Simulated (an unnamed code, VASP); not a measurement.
# Ca in VASP and in the unnamed code

```
Ca
1.0
     0.00000    2.67145    2.67145
     2.67145    0.00000    2.67145
     2.67145    2.67145    0.00000
Ca
1
Direct
  0.00000 0.00000 0.00000
```

Alike in both runs: task single point; functional LDA; k mesh 10 × 10 × 10; occupations fermi-dirac, width 0.2 eV; no spin polarisation.

```csv
,VASP,unnamed code
version,VASP 6.6.1,unnamed code
potentials or method,"VASP PAW LDA potentials, release 64 (Ca_sv), cutoff 520 eV","plane waves (420 eV) with PAW, scalar-relativistic"
valence electrons in the cell,10,10
```

|  | VASP | unnamed code | unnamed code less VASP |
| --- | --- | --- | --- |
| pressure (GPa) | 0.1 | 0.1 | 0.00 |

LDA's correlation is that of Perdew and Zunger in VASP and of Perdew and Wang (1992) in the unnamed code.

Run times:

- unnamed code: 0.32 s of wall time on 2 threads of an Intel Xeon 6975P-C (Granite Rapids), started by `dft run input.yaml --threads 2 --pin off --max-ram 5120MiB --backend cpu --events-out ev --progress --plain --runs-dir out`.

Each run was timed once on a host shared with other jobs, which can slow it. A run may also have computed things that aren't shown. The unnamed code was a development build.
